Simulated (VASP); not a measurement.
The system is ZrF2.

```xyz
6
Lattice="0.0419 -2.8829 0.0190 -5.7685 0.0838 0.0787 0.0815 0.0394 -5.9820" Properties=species:S:1:pos:R:3 pbc="T T T"
Zr   -2.6535   -0.0268    0.2031
Zr   -0.1203   -0.0789    0.0225
F    -4.4633   -1.3307   -4.6054
F    -1.3450   -1.2649   -4.7873
F    -4.2972   -1.4760   -1.1207
F    -1.2954   -1.3003   -1.4417
```

```yaml
Program: VASP 6.6.1
Task: relaxation of cell and atoms
Functional: PBE
Potentials_or_basis: VASP PAW PBE potentials, release 64 (Zr_sv, F)
Cutoff: 600 eV
k_mesh: 8 × 4 × 4
Occupations: gaussian, width 0.2 eV
Spin: no spin polarisation
```

At the start: pressure 5.9 GPa; volume 16.57 Å³/atom.

**Question.** How do energy, volume and symmetry change on relaxing?

**Answer.** Over 78 steps the energy falls by 627.7 meV/atom and the volume is 15.79 Å³/atom (-4.7 %); space group P1 (No. 1, to 0.1 Å) before and after.

Step by step:
| step | energy change (eV) | largest force (eV/Å) | pressure (GPa) | volume (Å³) |
| --- | --- | --- | --- | --- |
| 1 | 0.0000 | 6.7966 | 5.89 | 99.44 |
| 3 | -1.0546 | 0.9484 | -4.22 | 104.14 |
| 5 | -1.0565 | 0.9335 | -3.90 | 103.84 |
| 7 | -1.1812 | 0.4585 | 0.62 | 98.47 |
| 9 | -1.2623 | 0.5121 | 0.40 | 97.73 |
| 11 | -1.2881 | 0.2435 | -0.45 | 98.27 |
| 13 | -1.3062 | 0.2639 | 0.76 | 96.84 |
| 15 | -1.3176 | 0.2552 | -0.22 | 97.49 |
| 17 | -1.3263 | 0.1383 | 0.05 | 97.15 |
| 19 | -1.3373 | 0.1366 | -0.03 | 97.15 |
| 21 | -1.3441 | 0.4051 | 0.14 | 97.13 |
| 23 | -1.3542 | 0.5084 | 0.28 | 97.19 |
| 25 | -1.4117 | 0.9773 | 1.12 | 97.35 |
| 27 | -1.3875 | 3.1985 | 4.79 | 97.01 |
| 29 | -1.5071 | 2.3741 | 3.13 | 97.38 |
| 31 | -1.5138 | 2.4382 | 3.20 | 97.45 |
| 33 | -1.5247 | 2.7684 | 3.37 | 97.71 |
| 35 | -1.5678 | 2.7262 | 3.09 | 97.91 |
| 37 | -1.7336 | 2.4649 | 1.81 | 98.80 |
| 39 | -1.8948 | 1.8752 | 0.27 | 99.90 |
| 41 | -2.2554 | 1.4937 | 0.83 | 99.73 |
| 43 | -2.3621 | 1.5073 | 2.26 | 99.46 |
| 45 | -2.6573 | 1.0702 | -3.42 | 104.06 |
| 47 | -3.0890 | 0.9594 | -0.68 | 100.84 |
| 49 | -3.1127 | 1.3405 | 0.54 | 99.96 |
| 51 | -3.3899 | 1.0542 | -1.55 | 98.53 |
| 53 | -3.6372 | 0.8514 | 2.53 | 93.99 |
| 55 | -3.7215 | 0.3967 | -0.39 | 95.67 |
| 57 | -3.7575 | 0.2285 | 0.46 | 95.24 |
| 59 | -3.7612 | 0.0817 | -0.41 | 95.82 |
| 61 | -3.7630 | 0.0462 | 0.07 | 95.48 |
| 63 | -3.7634 | 0.0496 | -0.08 | 95.53 |
| 65 | -3.7637 | 0.0286 | 0.06 | 95.37 |
| 67 | -3.7641 | 0.0320 | -0.08 | 95.41 |
| 69 | -3.7643 | 0.0381 | 0.17 | 95.21 |
| 71 | -3.7647 | 0.0336 | 0.06 | 95.21 |
| 73 | -3.7651 | 0.0373 | -0.09 | 95.16 |
| 75 | -3.7657 | 0.0466 | -0.13 | 94.94 |
| 77 | -3.7660 | 0.0255 | 0.17 | 94.70 |
| 78 | -3.7662 | 0.0165 | 0.06 | 94.75 |

Final structure:
```cif
data_structure
_symmetry_space_group_name_H-M 'P 1'
_symmetry_Int_Tables_number 1
_cell_length_a 3.0335
_cell_length_b 6.0691
_cell_length_c 5.8604
_cell_angle_alpha 90.890
_cell_angle_beta 93.539
_cell_angle_gamma 61.634
_cell_volume 94.75
loop_
_atom_site_label
_atom_site_type_symbol
_atom_site_fract_x
_atom_site_fract_y
_atom_site_fract_z
_atom_site_occupancy
Zr1 Zr 0.11097 0.55548 0.00035 1
Zr2 Zr 0.11095 0.05548 0.99975 1
F1 F 0.41227 0.72574 0.75975 1
F2 F 0.41152 0.22698 0.75956 1
F3 F 0.47664 0.71851 0.24049 1
F4 F 0.47765 0.21780 0.24010 1
```

Cost: the PBE cell relaxation behind this (6 atoms in its input) took 93 min (wall time) on one MPI rank of AMD EPYC 9R45 (Zen 5). Launch command: `mpirun -np 1 vasp_std > vasp.out`. The host was shared, so the time is rough.
